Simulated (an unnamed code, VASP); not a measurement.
One calculation of P, two programs

```
P
1.0
    -2.01435    2.01435    4.16341
     2.01435   -2.01435    4.16341
     2.01435    2.01435   -4.16341
P
3
Direct
  0.37501 0.37501 0.00000
  0.75000 0.25000 0.50000
  0.62499 0.62499 0.00000
```

Alike in both runs: task relaxation of cell and atoms; functional PBE; k mesh 16 × 16 × 16; occupations gaussian, width 0.1 eV; no spin polarisation.

|  | VASP | unnamed code |
| --- | --- | --- |
| version | VASP 6.6.1 | unnamed code |
| potentials or method | VASP PAW PBE potentials, release 64 (P) | scalar-relativistic, plane waves, PAW |
| plane-wave cutoff (eV) | 600 | 420 |
| valence electrons in the cell | 15 | 15 |

The unnamed code gave:

| Item | Value |
| --- | --- |
| gap on the k mesh at the Fermi level, each at its own relaxed structure (eV) | none |
| relaxed volume (Å³/atom) | 22.39 |
| relaxed length of the cell vector where the two differ most in proportion (Å) | 5.090 |

Problem. What did VASP give for the same quantities?

Solution. gap on the k mesh at the Fermi level, each at its own relaxed structure (eV): none; relaxed volume (Å³/atom): 22.30; relaxed length of the cell vector where the two differ most in proportion (Å): 5.082.

A gap of «none» marks a metal or a gap that the smearing closes.

Run times:

- unnamed code: 215 s of wall time on 1 thread of an Arm Neoverse V1, started by `dft run input.yaml --threads 1 --pin off --max-ram 2560MiB --backend cpu --events-out ev --progress --plain --runs-dir out`.

Each time is that of a single run on a host shared with other jobs, which can slow it. The unnamed code's time covers its whole relaxation, of 5 steps. The unnamed code was a development build. These times show the scale of the cost.
